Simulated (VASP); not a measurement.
# SrNb (I4_1/amd) in VASP: further runs, part 2 of 2

VASP 6.6.1.

### 3 Relaxation of cell and atoms, PBE

This run uses another cell than the first one, of 24.13 Å³/atom.

Contents of INCAR:

```
SYSTEM = SrNb
  ALGO = Normal
  EDIFF = 1E-6
  EDIFFG = -0.08
  ENCUT = 600
  GGA = PE
  IBRION = 2
  ISIF = 3
  ISMEAR = 0
  LASPH = .True.
  LCHARG = .False.
  LREAL = .False.
  LWAVE = .False.
  NELM = 80
  NSW = 36
  PREC = Accurate
  SIGMA = 0.2
```

Contents of KPOINTS:

```
k-points
0
Gamma
  5 5 5
  0 0 0
```

Contents of POSCAR:

```
SrNb
1.0
   -2.6476201100      2.6476201100      3.4419335500
    2.6476201100     -2.6476201100      3.4419335500
    2.6476201100      2.6476201100     -3.4419335500
Sr Nb
2 2
Direct
    0.2500000000      0.7500000000      0.5000000000
    0.5000000000      0.5000000000      0.0000000000
    0.7500000000      0.2500000000      0.5000000000
    0.0000000000      0.0000000000      0.0000000000
```

Potentials or basis: VASP PAW PBE potentials, release 64 (Sr_sv, Nb_sv).

Launch:

```sh
cat potpaw_PBE.64/Sr_sv/POTCAR potpaw_PBE.64/Nb_sv/POTCAR > POTCAR
mpirun -np 1 vasp_std > vasp.out
```

OUTCAR:

```text
SYSTEM = SrNb
   EDIFF = 1E-6
   EDIFFG = -0.08
   ENCUT = 600
   GGA = PE
   IBRION = 2
   ISIF = 3
   ISMEAR = 0
   LASPH = .True.
   LREAL = .False.
   NELM = 80
   NSW = 36
   PREC = Accurate

 ion  position               nearest neighbor table
   1  0.250  0.750  0.500-   4 3.16   2 3.16   2 3.16   4 3.16   2 3.16   4 3.16   4 3.16   2 3.16
                             3 3.44   3 3.44   3 3.74   3 3.74   3 3.74   3 3.74
   2  0.500  0.500  0.000-   1 3.16   3 3.16   1 3.16   3 3.16   1 3.16   3 3.16   1 3.16   3 3.16
                             4 3.44   4 3.44   4 3.74   4 3.74   4 3.74   4 3.74
   3  0.750  0.250  0.500-   2 3.16   2 3.16   2 3.16   2 3.16   1 3.44   1 3.44   1 3.74   1 3.74
                             1 3.74   1 3.74
   4  0.000  0.000  0.000-   1 3.16   1 3.16   1 3.16   1 3.16   2 3.44   2 3.44   2 3.74   2 3.74
                             2 3.74   2 3.74

  LATTYP: Found a body centered tetragonal cell.
 ALAT       =     5.2952402200
 C/A-ratio  =     1.3000103516

  Lattice vectors:

 A1 = (  -2.6476201100,   2.6476201100,   3.4419335500)
 A2 = (   2.6476201100,  -2.6476201100,   3.4419335500)
 A3 = (   2.6476201100,   2.6476201100,  -3.4419335500)

Analysis of symmetry for initial positions (statically):
=====================================================================
 Subroutine PRICEL returns:
 Original cell was already a primitive cell.

 Routine SETGRP: Setting up the symmetry group for a
 body centered tetragonal supercell.

 Subroutine GETGRP returns: Found 16 space group operations
 (whereof  8 operations were pure point group operations)
 out of a pool of 16 trial point group operations.

The static configuration has the point symmetry D_2d.
 The point group associated with its full space group is D_4h.

Analysis of symmetry for dynamics (positions and initial velocities):
=====================================================================
 Subroutine PRICEL returns:
 Original cell was already a primitive cell.

 Routine SETGRP: Setting up the symmetry group for a
 body centered tetragonal supercell.

 Subroutine GETGRP returns: Found 16 space group operations
 (whereof  8 operations were pure point group operations)
 out of a pool of 16 trial point group operations.

The dynamic configuration has the point symmetry D_2d.
 The point group associated with its full space group is D_4h.

 Subroutine INISYM returns: Found 16 space group operations
 (whereof  8 operations are pure point group operations),
 and found     1 'primitive' translations

----------------------------------------------------------------------------------------

                                     Primitive cell

  volume of cell :      96.5103

  direct lattice vectors                    reciprocal lattice vectors
    -2.647620110  2.647620110  3.441933550     0.000000000  0.188848845  0.145267186
     2.647620110 -2.647620110  3.441933550     0.188848845  0.000000000  0.145267186
     2.647620110  2.647620110 -3.441933550     0.188848845  0.188848845  0.000000000

  length of vectors
     5.085930697  5.085930697  5.085930697     0.238257091  0.238257091  0.267072598

  position of ions in fractional coordinates (direct lattice)
     0.250000000  0.750000000  0.500000000
     0.500000000  0.500000000  0.000000000
     0.750000000  0.250000000  0.500000000
     0.000000000  0.000000000  0.000000000

  ion indices of the primitive-cell ions
   primitive index   ion index
                 1           1
                 2           2
                 3           3
                 4           4

----------------------------------------------------------------------------------------

 KPOINTS: k-points

Automatic generation of k-mesh.
 Grid dimensions read from file:
 generate k-points for:    5    5    5

 Generating k-lattice:

  Cartesian coordinates                     Fractional coordinates (reciprocal lattice)
     0.000000000  0.037769769  0.029053437     0.200000000 -0.000000000  0.000000000
     0.037769769  0.000000000  0.029053437    -0.000000000  0.200000000  0.000000000
     0.037769769  0.037769769  0.000000000     0.000000000  0.000000000  0.200000000

  Length of vectors
     0.047651418  0.047651418  0.053414520

  Shift w.r.t. Gamma in fractional coordinates (k-lattice)
     0.000000000  0.000000000  0.000000000

 Subroutine IBZKPT returns following result:
 ===========================================

 Found     18 irreducible k-points:

 Following reciprocal coordinates:
            Coordinates               Weight
  0.000000  0.000000  0.000000      1.000000
  0.200000  0.000000 -0.000000      8.000000
  0.400000  0.000000 -0.000000      8.000000
  0.200000  0.200000 -0.000000      8.000000
  0.400000  0.200000 -0.000000     16.000000
 -0.400000  0.200000  0.000000     16.000000
[... 10 lines left out ...]
 -0.400000  0.400000  0.400000      4.000000
 -0.400000 -0.400000  0.400000      2.000000
   k-points           NKPTS =     18   k-points in BZ     NKDIM =     18   number of bands    NBANDS=     27
   number of dos      NEDOS =    301   number of ions     NIONS =      4
   total plane-waves  NPLWV =  74088
   dimension x,y,z NGX =    42 NGY =   42 NGZ =   42
   dimension x,y,z NGXF=    84 NGYF=   84 NGZF=   84
   ions per type =               2   2
   NGX,Y,Z   is equivalent  to a cutoff of  13.73, 13.73, 13.73 a.u.
   NGXF,Y,Z  is equivalent  to a cutoff of  27.46, 27.46, 27.46 a.u.
 SYSTEM =  SrNb
   PREC   = accura    normal or accurate (medium, high low for compatibility)
   ISTART =      0    job   : 0-new  1-cont  2-samecut
   ICHARG =      2    charge: 1-file 2-atom 10-const
   ISPIN  =      1    spin polarized calculation?
   LNONCOLLINEAR =      F non collinear calculations
   LSORBIT =      F    spin-orbit coupling
   LASPH  =      T    aspherical Exc in radial PAW
   ENCUT  =  600.0 eV  44.10 Ry    6.64 a.u.  10.16 10.16 10.16*2*pi/ulx,y,z
   NELM   =     80;   NELMIN=  2; NELMDL= -5     # of ELM steps
   EDIFF  = 0.1E-05   stopping-criterion for ELM
   LREAL  =      F    real-space projection
   EDIFFG = -.8E-01   stopping-criterion for IOM
   NSW    =     36    number of steps for IOM
   IBRION =      2    ionic relax: 0-MD 1-quasi-New 2-CG
   NFREE  =      1    steps in history (QN), initial steepest desc. (CG)
   ISIF   =      3    stress and relaxation
   ISYM   =      2    0-nonsym 1-usesym 2-fastsym
   POTIM  = 0.5000    time-step for ionic-motion
   TEBEG  =    0.0;   TEEND  =   0.0 temperature during run
   PSTRESS=    0.0 pullay stress
   NELECT =      46.0000    total number of electrons
   NUPDOWN=      -1.0000    fix difference up-down
   EMIN   =  10.00;   EMAX   =-10.00  energy-range for DOS
   EFERMI =   0.00;   METHOD = LEGACY
   ISMEAR =     0;   SIGMA  =   0.20  broadening in eV -4-tet -1-fermi 0-gaus
   EFERMI_NEDOS =   21; number of points for ismear=-14 and -15
   IALGO  =     38    algorithm
   IMIX   =      4    mixing-type and parameters
     AMIX     =   0.40;   BMIX     =  1.00
     AMIX_MAG =   1.60;   BMIX_MAG =  1.00
  volume/ion in A,a.u.               =      24.13       162.82
  Fermi-wavevector in a.u.,A,eV,Ry     =   1.278801  2.416583 22.250029  1.635331
  Thomas-Fermi vector in A             =   2.411323
   LORBIT       =      0    0 simple, 1 ext, 2 COOP (PROOUT), +10 PAW based schemes
   GGA     = PE    functional components
   LHFCALC =     F    Hartree Fock is set to
   AEXX    =    0.0000 exact exchange contribution
   IVDW    =     0    specifies the selected vdW correction
   LEPSILON=     F    determine dielectric tensor
   LRPA    =     F    only Hartree local field effects (RPA)
 conjugate gradient relaxation of ions
 non-spin polarized calculation
 Gauss-broadening in eV      SIGMA  =   0.20
  energy-cutoff  :      600.00
  volume of cell :       96.51
 maximum number of plane-waves:      3238
 NGX is ok and might be reduce to    42

--------------------------------------- Ionic step        1  -------------------------------------------

 number of electron      46.0000001 magnetization

 Free energy of the ion-electron system (eV)
  ---------------------------------------------------
  ext. energy  EPLUGINS =         0.00000000
  ---------------------------------------------------
  free energy    TOTEN  =       -19.42681177 eV

  energy without entropy =      -19.32247781  energy(sigma->0) =      -19.37464479

------------------------ aborting loop because EDIFF is reached ----------------------------------------

  FORCE on cell =-STRESS in cart. coord.  units (eV):
  Direction    XX          YY          ZZ          XY          YZ          ZX
  --------------------------------------------------------------------------------------
  -------------------------------------------------------------------------------------
  Total        2.7552150      2.7552150      4.0746915      0.0000000      0.0000000      0.0000000
  in kB       45.7395897     45.7395897     67.6443464      0.0000000      0.0000000      0.0000000
  external PRESSURE =      53.0411753 kB  Pullay stress =       0.0000000 kB
[... 137 lines left out ...]
  energy  without entropy=      -19.4635461773  energy(sigma->0) =      -19.52345261

--------------------------------------- Ionic step        5  -------------------------------------------

 number of electron      45.9999998 magnetization

 Free energy of the ion-electron system (eV)
  ---------------------------------------------------
  ext. energy  EPLUGINS =         0.00000000
  ---------------------------------------------------
  free energy    TOTEN  =       -19.59489930 eV

  energy without entropy =      -19.47194532  energy(sigma->0) =      -19.53342231

 E-fermi :   5.6118     XC(G=0): -10.2718

 val. band max:        5.5897698632   @ k =   0.4000   0.4000  -0.0000
 cond. band min:       5.6153949112   @ k =  -0.4000   0.4000   0.4000
 fundamental gap:      0.0256250480
 Fermi energy:         5.6117667593

 k-point     1 :       0.0000    0.0000    0.0000
  band No.  band energies     occupation
      1     -48.9810      2.00000
      2     -48.9370      2.00000
      3     -29.4899      2.00000
      4     -29.2264      2.00000
      5     -25.0716      2.00000
      6     -25.0716      2.00000
[... 560 lines left out ...]
  FREE ENERGIE OF THE ION-ELECTRON SYSTEM (eV)
  ---------------------------------------------------
  free  energy   TOTEN  =       -19.5948992966 eV

  energy  without entropy=      -19.4719453157  energy(sigma->0) =      -19.53342231

 reached required accuracy - stopping structural energy minimisation
```

OSZICAR:

```text
N       E                     dE             d eps       ncg     rms          rms(c)
DAV:   1     0.491421807160E+03    0.49142E+03   -0.26219E+04   972   0.186E+03
[... 51 lines left out ...]
DAV:   3    -0.195957586701E+02    0.44905E-01   -0.19177E-01  1483   0.305E+00    0.389E-01
DAV:   4    -0.195950160470E+02    0.74262E-03   -0.10835E-02  1295   0.747E-01    0.188E-01
DAV:   5    -0.195949219453E+02    0.94102E-04   -0.12362E-03  1565   0.229E-01    0.974E-02
DAV:   6    -0.195948934059E+02    0.28539E-04   -0.31920E-04  1352   0.122E-01    0.311E-02
DAV:   7    -0.195948973781E+02   -0.39721E-05   -0.31584E-05  1628   0.346E-02    0.134E-02
DAV:   8    -0.195948992738E+02   -0.18957E-05   -0.29175E-06   904   0.128E-02    0.270E-03
DAV:   9    -0.195948992966E+02   -0.22876E-07   -0.40928E-07   690   0.673E-03
   5 F= -.19594899E+02 E0= -.19533422E+02  d E =-.181803E-01
```

CONTCAR:

```text
SrNb
   1.00000000000000
    -2.6742464641786183    2.6742464641786183    3.6846177471284718
     2.6742464641786183   -2.6742464641786183    3.6846177471284718
     2.6742464641786183    2.6742464641786183   -3.6846177471284718
  Sr              Nb
     2     2
Direct
     0.2500000000000000    0.7500000000000000    0.5000000000000000
     0.5000000000000000    0.5000000000000000    0.0000000000000000
     0.7500000000000000    0.2500000000000000    0.5000000000000000
     0.0000000000000000    0.0000000000000000    0.0000000000000000

  0.00000000E+00  0.00000000E+00  0.00000000E+00
  0.00000000E+00  0.00000000E+00  0.00000000E+00
  0.00000000E+00  0.00000000E+00  0.00000000E+00
  0.00000000E+00  0.00000000E+00  0.00000000E+00
```

Run time: 5.4 min. Hardware: 1 thread of Intel Xeon Platinum 8259CL at 2.50GHz (Skylake/Cascade Lake), shared host; peak memory 0.3 GiB.

Results:

- Free energy: -19.5949 eV
- Relaxed volume: 26.35 Å³/atom
- Relaxed cell: a = 5.280 Å, b = 5.280 Å, c = 5.280 Å, α = 119.14°, β = 119.14°, γ = 91.49°
- Space group after relaxing (to 0.1 Å): I4_1/amd (No. 141)
- Energy gained by relaxing: 42.0 meV/atom
- Ionic steps: 5
- Pressure after relaxing: 0.1 GPa
- Band gap on the k mesh: zero (bands 23 and 24 overlap by 0.01 eV)

The path:
| step | energy change (eV) | largest force (eV/Å) | pressure (GPa) | volume (Å³) |
| --- | --- | --- | --- | --- |
| 1 | 0.0000 | 0.0000 | 5.30 | 96.51 |
| 2 | -0.1427 | 0.0000 | -1.14 | 108.09 |
| 3 | -0.1499 | 0.0000 | -0.12 | 105.83 |
| 4 | -0.1565 | 0.0000 | -0.09 | 105.74 |
| 5 | -0.1681 | 0.0000 | 0.06 | 105.40 |

Final structure:
```
CELL_PARAMETERS angstrom
-2.67425 2.67425 3.68462
2.67425 -2.67425 3.68462
2.67425 2.67425 -3.68462
ATOMIC_POSITIONS crystal
Sr 0.25000 0.75000 0.50000
Sr 0.50000 0.50000 0.00000
Nb 0.75000 0.25000 0.50000
Nb 0.00000 0.00000 0.00000
```

Levels at points of the mesh, in eV from the Fermi level:
| k point | band 20 | band 21 | band 22 | band 23 | band 24 | band 25 | band 26 | band 27 |
| --- | --- | --- | --- | --- | --- | --- | --- | --- |
| (0.00, 0.00, 0.00) | -0.33 | -0.33 | -0.28 | 0.01 | 0.01 | 0.13 | 2.27 | 2.35 |

The gap in the log of VASP goes by the Fermi energy; the results here count the filled bands.